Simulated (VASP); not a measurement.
# Nd2Y2Cl (P-3m1) in VASP: notebook, part 2 of 2

VASP 6.6.1. Earlier steps stand in the parts before.

## Step 4: Relaxation of cell and atoms, PBE

This run uses another cell than the first one, of 24.65 Å³/atom.

Contents of INCAR:

```
SYSTEM = Nd2Y2Cl
  PREC = Accurate
  ENCUT = 500
  EDIFF = 1E-7
  ISMEAR = 0
  SIGMA = 0.2
  LREAL = .FALSE.
  LASPH = .TRUE.
  NELM = 200
  ALGO = Normal
  ISIF = 3
  LWAVE = .FALSE.
  LCHARG = .FALSE.
  GGA = PE
  IBRION = 2
  NSW = 36
  EDIFFG = -0.08
  GGA_COMPAT = .FALSE.
  NELMIN = 4
  LMAXMIX = 6
```

Contents of KPOINTS:

```
Automatic mesh
0
G
  5 5 2
  0 0 0
```

Contents of POSCAR:

```
Nd2Y2Cl
1.0
    3.8397094500      0.0000000000      0.0000000000
   -1.9198547200      3.3252859200      0.0000000000
    0.0000000000      0.0000000000      9.6513639800
Nd Y Cl
2 2 1
Direct
    0.3333333300      0.6666666700      0.3547500100
    0.6666666700      0.3333333300      0.6452499900
    0.3333333300      0.6666666700      0.8342999800
    0.6666666700      0.3333333300      0.1657000200
    0.0000000000      0.0000000000      0.5000000000
```

Potentials or basis: VASP PAW PBE potentials, release 64 (Nd_3, Y_sv, Cl), 4f in core.

Command:

```sh
$ cat potpaw_PBE.64/Nd_3/POTCAR potpaw_PBE.64/Y_sv/POTCAR potpaw_PBE.64/Cl/POTCAR > POTCAR
$ mpirun -np 1 vasp_std > vasp.out
```

OUTCAR:

```text
SYSTEM = Nd2Y2Cl
   PREC = Accurate
   ENCUT = 500
   EDIFF = 1E-7
   ISMEAR = 0
   LREAL = .FALSE.
   LASPH = .TRUE.
   NELM = 200
   ISIF = 3
   GGA = PE
   IBRION = 2
   NSW = 36
   EDIFFG = -0.08
   NELMIN = 4

 ion  position               nearest neighbor table
   1  0.333  0.667  0.355-   5 2.62   5 2.62   5 2.62   4 2.87   4 2.87   4 2.87   2 3.57   2 3.57
                             2 3.57
   2  0.667  0.333  0.645-   5 2.62   5 2.62   5 2.62   3 2.87   3 2.87   3 2.87   1 3.57   1 3.57
                             1 3.57
   3  0.333  0.667  0.834-   2 2.87   2 2.87   2 2.87   4 3.89   4 3.89   4 3.89
   4  0.667  0.333  0.166-   1 2.87   1 2.87   1 2.87   3 3.89   3 3.89   3 3.89
   5  0.000  0.000  0.500-   1 2.62   2 2.62   1 2.62   2 2.62   2 2.62   1 2.62

  LATTYP: Found a hexagonal cell.
 ALAT       =     3.8397094500
 C/A-ratio  =     2.5135662231

  Lattice vectors:

 A1 = (   3.8397094500,   0.0000000000,   0.0000000000)
 A2 = (  -1.9198547200,   3.3252859200,   0.0000000000)
 A3 = (   0.0000000000,   0.0000000000,   9.6513639800)

Analysis of symmetry for initial positions (statically):
=====================================================================
 Subroutine PRICEL returns:
 Original cell was already a primitive cell.

 Routine SETGRP: Setting up the symmetry group for a
 hexagonal supercell.

 Subroutine GETGRP returns: Found 12 space group operations
 (whereof 12 operations were pure point group operations)
[... 138 lines left out ...]
 conjugate gradient relaxation of ions
 non-spin polarized calculation
 Gauss-broadening in eV      SIGMA  =   0.20
  energy-cutoff  :      500.00
  volume of cell :      123.23
 maximum number of plane-waves:      3150
 NGX is ok and might be reduce to    28
   NGX = 13   NGY = 13   NGZ = 35

--------------------------------------- Ionic step        1  -------------------------------------------

 number of electron      51.0000004 magnetization

 Free energy of the ion-electron system (eV)
  ---------------------------------------------------
  ext. energy  EPLUGINS =         0.00000000
  ---------------------------------------------------
  free energy    TOTEN  =       -21.93602466 eV

  energy without entropy =      -21.85229922  energy(sigma->0) =      -21.89416194

 E-fermi :   5.1893     XC(G=0): -10.4577

 val. band max:        5.1170625507   @ k =   0.4000   0.2000   0.5000
 cond. band min:       5.2289103804   @ k =   0.0000   0.0000   0.0000
 fundamental gap:      0.1118478297
 Fermi energy:         5.1893458722
[... 778 lines left out ...]
     29       4.8699      0.00000
     30       5.3987      0.00000

[... ionic steps 4 to 15 ...]

--------------------------------------- Ionic step       16  -------------------------------------------

 number of electron      50.9999992 magnetization

------------------------ aborting loop because EDIFF is reached ----------------------------------------
[... 73 lines left out ...]
--------------------------------------- Ionic step       18  -------------------------------------------

 number of electron      50.9999991 magnetization

 Free energy of the ion-electron system (eV)
  ---------------------------------------------------
  ext. energy  EPLUGINS =         0.00000000
  ---------------------------------------------------
  free energy    TOTEN  =       -26.86471310 eV

  energy without entropy =      -26.69342196  energy(sigma->0) =      -26.77906753

 E-fermi :   3.7948     XC(G=0):  -9.5268

 val. band max:        3.7909711204   @ k =   0.4000   0.2000   0.0000
 cond. band min:       3.7989749702   @ k =   0.4000   0.0000   0.0000
 fundamental gap:      0.0080038497
 Fermi energy:         3.7948342429
[... 360 lines left out ...]
  FREE ENERGIE OF THE ION-ELECTRON SYSTEM (eV)
  ---------------------------------------------------
  free  energy   TOTEN  =       -26.8647131019 eV

  energy  without entropy=      -26.6934219625  energy(sigma->0) =      -26.77906753

 reached required accuracy - stopping structural energy minimisation
```

Wall time 16 min (1 thread of Intel Xeon 6975P-C (Granite Rapids), shared host); peak memory 0.25 GiB.

What came out:

```yaml
Free_energy: -26.8647 eV
Relaxed_volume: 31.19 Å³/atom
Relaxed_cell: a = 3.739 Å, b = 3.739 Å, c = 12.883 Å, α = 90.00°, β = 90.00°, γ = 120.00°
Space_group_after_relaxing_to_0.1_Å: P-3m1 (No. 164)
Energy_gained_by_relaxing: 985.7 meV/atom
Ionic_steps: 18
Pressure_after_relaxing: 0.0 GPa
Largest_force_after_relaxing: 0.036 eV/Å
Band_gap_on_the_k_mesh: zero (an odd number of electrons rules out a gap without spin polarisation)
```

Forces on the atoms (eV/Å):
```
Nd   0.000  0.000 -0.036
Nd   0.000  0.000  0.036
Y    0.000  0.000 -0.008
Y    0.000  0.000  0.008
Cl   0.000  0.000  0.000
```

The path:
```
step  energy change (eV)  largest force (eV/Å)  pressure (GPa)  volume (Å³)
   1              0.0000                3.6877           16.83       123.23
   2             -3.2431                1.7674           -1.48       175.32
   3             -3.2540                1.6356           -2.10       178.72
   4             -4.0014                0.8867           -2.47       175.96
   5             -4.3136                0.4952           -2.44       172.82
   6             -4.3504                0.6431           -2.30       171.43
   7             -4.4716                0.8310            1.39       156.28
   8             -4.4751                0.8018            0.81       158.26
   9             -4.5780                0.6662            0.76       156.99
  10             -4.7891                0.3821            1.05       153.23
  11             -4.5996                0.7493            3.41       145.88
  12             -4.8374                0.1889            1.43       151.31
  13             -4.8747                0.1226           -1.87       164.31
  14             -4.9019                0.1367           -0.71       159.06
  15             -4.9269                0.0419           -0.18       156.78
  16             -4.9273                0.0557           -0.24       157.05
  17             -4.9274                0.0175            0.34       154.86
  18             -4.9287                0.0357            0.05       155.94
```

Final structure:
```
CELL_PARAMETERS angstrom
3.73856 0.00000 0.00000
-1.86928 3.23769 0.00000
0.00000 0.00000 12.88312
ATOMIC_POSITIONS crystal
Nd 0.33333 0.66667 0.32861
Nd 0.66667 0.33333 0.67139
Y 0.33333 0.66667 0.89085
Y 0.66667 0.33333 0.10915
Cl 0.00000 0.00000 0.50000
```

Caveat: the k points lie up to 0.39 Å⁻¹ apart in the final cell, too coarse for converged energies and pressures of a metal; the volume moved by over 15 % at a fixed basis, so the end points are rough; spin-orbit coupling is left out, which moves the levels of the heavy elements; the 4f electrons are frozen in the core, so they carry no moment and show no levels; the run has no spin polarisation; the relaxation stopped at a loose force limit of 0.08 eV/Å, so its end isn't a converged minimum. With open d or f shells a metallic result of PBE can be an artefact of self-interaction; +U or a hybrid may open a gap.

## Step 5: Relaxation of cell and atoms, PBE

This run uses another cell than the first one, of 21.55 Å³/atom.

Contents of INCAR:

```
  PREC = Accurate
  ENCUT = 500
  EDIFF = 1E-7
  ISMEAR = 0
  SIGMA = 0.2
  LREAL = F
  LASPH = T
  NELM = 200
  ALGO = Normal
  ISIF = 3
  LWAVE = F
  LCHARG = F
  GGA = PE
  IBRION = 2
  NSW = 36
  EDIFFG = -0.08
  GGA_COMPAT = F
  NELMIN = 4
  LMAXMIX = 6
```

Contents of KPOINTS:

```
Automatic mesh
0
Gamma
  5 5 3
```

Contents of POSCAR:

```
Nd2Y2Cl
1.0
    4.1646294700      0.0000000000      0.0000000000
   -2.0823147400      3.6066749200      0.0000000000
    0.0000000000      0.0000000000      7.1737190200
Nd Y Cl
2 2 1
Direct
    0.3333333300      0.6666666700      0.7346000100
    0.6666666700      0.3333333300      0.2653999900
    0.3333333300      0.6666666700      0.3772999900
    0.6666666700      0.3333333300      0.6227000100
    0.0000000000      0.0000000000      0.0000000000
```

Command:

```sh
$ cat potpaw_PBE.64/Nd_3/POTCAR potpaw_PBE.64/Y_sv/POTCAR potpaw_PBE.64/Cl/POTCAR > POTCAR
$ mpirun -np 1 vasp_std > vasp.out
```

Run time: 32 min. Hardware: 1 thread of Intel Xeon 6975P-C (Granite Rapids), shared host; peak memory 0.26 GiB.

It converged, with:

| Property | Result |
| --- | --- |
| Free energy | -26.6332 eV |
| Relaxed volume | 30.68 Å³/atom |
| Relaxed cell | a = 3.764 Å, b = 3.764 Å, c = 12.504 Å, α = 90.00°, β = 90.00°, γ = 120.00° |
| Space group after relaxing (to 0.1 Å) | P-3m1 (No. 164) |
| Energy gained by relaxing | 2372.1 meV/atom |
| Ionic steps | 29 |
| Pressure after relaxing | 0.0 GPa |
| Largest force after relaxing | 0.062 eV/Å |
| Band gap on the k mesh | zero (an odd number of electrons rules out a gap without spin polarisation) |

Forces in eV/Å, atoms in the order of the input:
```
Nd   0.000  0.000 -0.029
Nd   0.000  0.000  0.029
Y    0.000  0.000  0.062
Y    0.000  0.000 -0.062
Cl   0.000  0.000  0.000
```

Stress tensor (GPa, compression positive):
```
 0.20  0.00  0.00
 0.00  0.20  0.00
 0.00  0.00 -0.41
```

The path:
| step | energy change (eV) | largest force (eV/Å) | pressure (GPa) | volume (Å³) |
| --- | --- | --- | --- | --- |
| 1 | 0.0000 | 6.7798 | 34.74 | 107.75 |
| 2 | -6.7527 | 2.0161 | -1.93 | 198.18 |
| 3 | -6.7300 | 2.0047 | -1.14 | 186.04 |
| 4 | -6.7531 | 1.9809 | -1.58 | 192.40 |
| 5 | -7.6639 | 1.8632 | -1.54 | 187.65 |
| 6 | -9.7407 | 0.8396 | -1.56 | 173.05 |
| 7 | -9.7867 | 1.5922 | -1.60 | 165.82 |
| 8 | -9.8629 | 1.0156 | -1.69 | 169.15 |
| 9 | -10.2188 | 1.3414 | 1.22 | 152.16 |
| 10 | -10.2479 | 1.5069 | 2.98 | 146.23 |
| 11 | -10.5136 | 1.6411 | 3.45 | 145.26 |
| 12 | -11.1383 | 1.1189 | 6.01 | 140.96 |
| 13 | -8.9089 | 3.0722 | 17.90 | 126.93 |
| 14 | -11.1622 | 1.2991 | 7.52 | 138.93 |
| 15 | -11.4167 | 1.0604 | 4.24 | 145.64 |
| 16 | -11.4541 | 0.9578 | 1.69 | 151.85 |
| 17 | -11.4608 | 0.9744 | 2.34 | 150.19 |
| 18 | -11.5383 | 0.8498 | 1.64 | 151.89 |
| 19 | -11.6422 | 0.5406 | -0.08 | 156.83 |
| 20 | -11.6433 | 0.5127 | -0.24 | 157.34 |
| 21 | -11.6611 | 0.4887 | -0.21 | 156.98 |
| 22 | -11.7099 | 0.4247 | -0.07 | 155.89 |
| 23 | -11.7862 | 0.2718 | 0.34 | 153.70 |
| 24 | -11.7855 | 0.6485 | 1.63 | 149.26 |
| 25 | -11.8193 | 0.3455 | 0.83 | 151.78 |
| 26 | -11.8447 | 0.2695 | 0.02 | 154.08 |
| 27 | -11.8492 | 0.2254 | -0.47 | 155.56 |
| 28 | -11.8572 | 0.1519 | -0.26 | 154.55 |
| 29 | -11.8606 | 0.0624 | 0.00 | 153.40 |

Final structure:
```
CELL_PARAMETERS angstrom
3.76373 0.00000 0.00000
-1.88187 3.25949 0.00000
0.00000 0.00000 12.50419
ATOMIC_POSITIONS crystal
Nd 0.33333 0.66667 0.83011
Nd 0.66667 0.33333 0.16989
Y 0.33333 0.66667 0.39023
Y 0.66667 0.33333 0.60977
Cl 0.00000 0.00000 0.00000
```

Levels at points of the mesh, in eV from the Fermi level:
```tsv
k point	band 23	band 24	band 25	band 26	band 27	band 28
(0.00, 0.00, 0.00)	-2.05	-1.27	0.45	0.98	0.98	1.39
```

Caveat: the volume moved by over 15 % at a fixed basis, so the end points are rough; spin-orbit coupling is left out, which moves the levels of the heavy elements; the 4f electrons are frozen in the core, so they carry no moment and show no levels; the run has no spin polarisation; the relaxation stopped at a loose force limit of 0.08 eV/Å, so its end isn't a converged minimum.

## Step 6: The runs side by side

| task | cell | k mesh | smearing | gap on the mesh (eV) | pressure (GPa) | relaxed volume (Å³/atom) | largest force (eV/Å) |
| --- | --- | --- | --- | --- | --- | --- | --- |
| relaxation of cell and atoms | relaxed from a = 3.725, b = 3.725, c = 12.984 Å, angles 90.0, 90.0, 120.0°, 5 atoms, atomic positions A | 12 × 12 × 4 | gaussian 0.1 eV | none | 0.0 | 31.16 | 0.01 |
| relaxation of shape and atoms at fixed volume | relaxed from a = 3.747, b = 3.747, c = 13.186 Å, angles 90.0, 90.0, 120.0°, 5 atoms, atomic positions B | 12 × 12 × 4 | gaussian 0.1 eV | none | -1.1 | - | - |
| relaxation of cell and atoms | relaxed from a = 3.840, b = 3.840, c = 9.651 Å, angles 90.0, 90.0, 120.0°, 5 atoms, atomic positions C | 5 × 5 × 2 | gaussian 0.2 eV | none | 0.0 | 31.19 | 0.04 |
| relaxation of cell and atoms | relaxed from a = 4.165, b = 4.165, c = 7.174 Å, angles 90.0, 90.0, 120.0°, 5 atoms, atomic positions D | 5 × 5 × 3 | gaussian 0.2 eV | none | 0.0 | 30.68 | 0.06 |

Alike in all rows: level PBE; potentials or basis VASP PAW PBE potentials, release 64 (Nd_3, Y_sv, Cl), 4f in core; no spin polarisation; cutoff (eV) 500.

Caveats: some runs use coarse meshes; spin-orbit coupling is left out, which moves the levels of the heavy elements; the 4f electrons are frozen in the core, so they carry no moment and show no levels; the run has no spin polarisation; the volume moved by over 15 % at a fixed basis, so the end points are rough (at least some runs); the relaxation stopped at a loose force limit of 0.08 eV/Å, so its end isn't a converged minimum (at least some runs).

Absolute energies hang on the potentials; compare differences alone.

The gap in the log of VASP goes by the Fermi energy; the results here count the filled bands.